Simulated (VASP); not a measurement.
Runs of VASP 6.6.1 on Zn. The structure is that of space group P-6m2 (No. 187), or close to it. The cells are those of the table. 

```csv
task,cell,k mesh,gap on the mesh (eV),pressure (GPa),relaxed volume (Å³/atom),largest force (eV/Å)
relaxation of cell and atoms,"relaxed from a = 2.580, b = 2.580, c = 8.655 Å, angles 90.0, 90.0, 120.0°, 3 atoms",18 × 18 × 4,none,0.1,(a),0.01
single point,"a = 2.766, b = 2.766, c = 8.948 Å, angles 90.0, 90.0, 120.0°, 3 atoms",6 × 6 × 2,none,-2.7,-,0.28
relaxation of cell and atoms,"relaxed from a = 2.766, b = 2.766, c = 8.948 Å, angles 90.0, 90.0, 120.0°, 3 atoms",6 × 6 × 2,none,0.0,19.75,0.02
single point,"a = 2.580, b = 2.580, c = 8.655 Å, angles 90.0, 90.0, 120.0°, 3 atoms",6 × 6 × 2,none,(b),-,0.01
single point,"a = 2.617, b = 2.617, c = 8.188 Å, angles 90.0, 90.0, 120.0°, 3 atoms",18 × 18 × 4,none,0.2,-,0.01
```

Alike in all rows: level PBE; potentials or basis VASP PAW PBE potentials, release 64 (Zn); no spin polarisation; cutoff (eV) 500; smearing gaussian 0.1 eV.

Task: Fill in the values left out.

Result: (a) 16.21; (b) 0.3.

Caveats: some runs use coarse meshes.

A gap of «none» marks levels without a gap at the run's occupations.

Wall time of the runs with 3 atoms in the input: PBE single point (3 runs), 7.5 to 43 s each; PBE cell relaxation (2 runs), 99 s to 3.1 min each. They ran on one MPI rank of AMD EPYC 7R13 or Intel Xeon 6975P-C (Granite Rapids). Launch command: `mpirun -np 1 vasp_std > vasp.out`. Each time covers all that its run computed. The hosts were shared, so the times are rough.
